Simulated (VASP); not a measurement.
Wanted: the native input for a VASP 6.6.1 run.

* Task: single point
* Functional: PBE
* Potentials or basis: VASP PAW PBE potentials, release 64 (Ba_sv)
* Cutoff: 520 eV
* k mesh: 16 × 16 × 16
* Occupations: gaussian, width 0.1 eV
* Spin: no spin polarisation
* Dipole correction: no
* Further INCAR settings: ALGO = Fast; EDIFF = 1e-06; NBANDS = 17

The structure of Ba lies in POSCAR:

```
Ba
1.0
   -3.8195607688      3.8195607688      2.0656249651
    3.8195607688     -3.8195607688      2.0656249651
    3.8195607688      3.8195607688     -2.0656249651
Ba
2
Direct
    0.0000000000      0.0000000000      0.0000000000
    0.7500000000      0.2500000000      0.5000000000
```

The input as run:

INCAR

```
SYSTEM = Ba
ALGO = Fast
EDIFF = 1E-6
ENCUT = 520
GGA = PE
ISIF = 2
ISMEAR = 0
LASPH = .True.
LCHARG = .False.
LREAL = .False.
LWAVE = .False.
NBANDS = 17
NELM = 60
PREC = Accurate
SIGMA = 0.1
```

KPOINTS

```
k-points
0
Gamma
  16 16 16
  0 0 0
```

Potentials or basis: VASP PAW PBE potentials, release 64 (Ba_sv).

Launch:

```bash
$ cat potpaw_PBE.64/Ba_sv/POTCAR > POTCAR
$ mpirun -np 1 vasp_std > vasp.out
```

It gave:

* Pressure: 0.1 GPa
* Band gap on the k mesh: zero (bands 10 and 11 overlap by 0.39 eV)

Caveat: spin-orbit coupling is left out, which moves the levels of the heavy elements.

Run time: 11 min on 1 thread of Intel(R) Xeon(R) Platinum 8488C (Sapphire Rapids), with other jobs on the host, peak memory 0.77 GiB.
